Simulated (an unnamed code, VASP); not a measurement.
MgSe in VASP and in the unnamed code

```xyz
2
Lattice="0.0000 2.7072 2.7072 2.7072 0.0000 2.7072 2.7072 2.7072 0.0000" Properties=species:S:1:pos:R:3 pbc="T T T"
Se    2.7072    2.7072    2.7072
Mg    0.0000    0.0000    0.0000
```

Change from the starting cell: volume scaled by 0.98.

Alike in both runs: task single point; functional PBE; k mesh 8 × 8 × 8; occupations fermi-dirac, width 0.05 eV; no spin polarisation.

|  | VASP | unnamed code |
| --- | --- | --- |
| version | VASP 6.6.1 | unnamed code |
| potentials or method | VASP PAW PBE potentials, release 64 (Se, Mg), cutoff 600 eV | all-electron LAPW, scalar-relativistic |

The unnamed code gave:

| Property | Result |
| --- | --- |
| gap on the k mesh at the Fermi level (eV) | 1.85 |
| least direct gap on the mesh (eV) | 2.74 |
| pressure (GPa) | 3.5 |

**Question.** Estimate VASP's values.

**Answer.** gap on the k mesh at the Fermi level (eV): 1.84; least direct gap on the mesh (eV): 2.74; pressure (GPa): 3.4.

The unnamed code ran all-electron here, and VASP with PAW potentials.

Time and hardware:

|  | VASP | unnamed code |
| --- | --- | --- |
| wall time | not given | 5.6 s |
| run on | 1 core | 1 thread |
| processor | Intel Xeon 8259CL | Arm Neoverse V1 |
| launch command | `mpirun -np 1 vasp_std > vasp.out` | `dft run input.yaml --threads 1 --pin off --max-ram 2560MiB --backend cpu --events-out ev --progress --plain --runs-dir out` |

Each time is that of a single run on a host shared with other jobs, which can slow it. A run may also have computed things that aren't shown. The unnamed code was a development build.
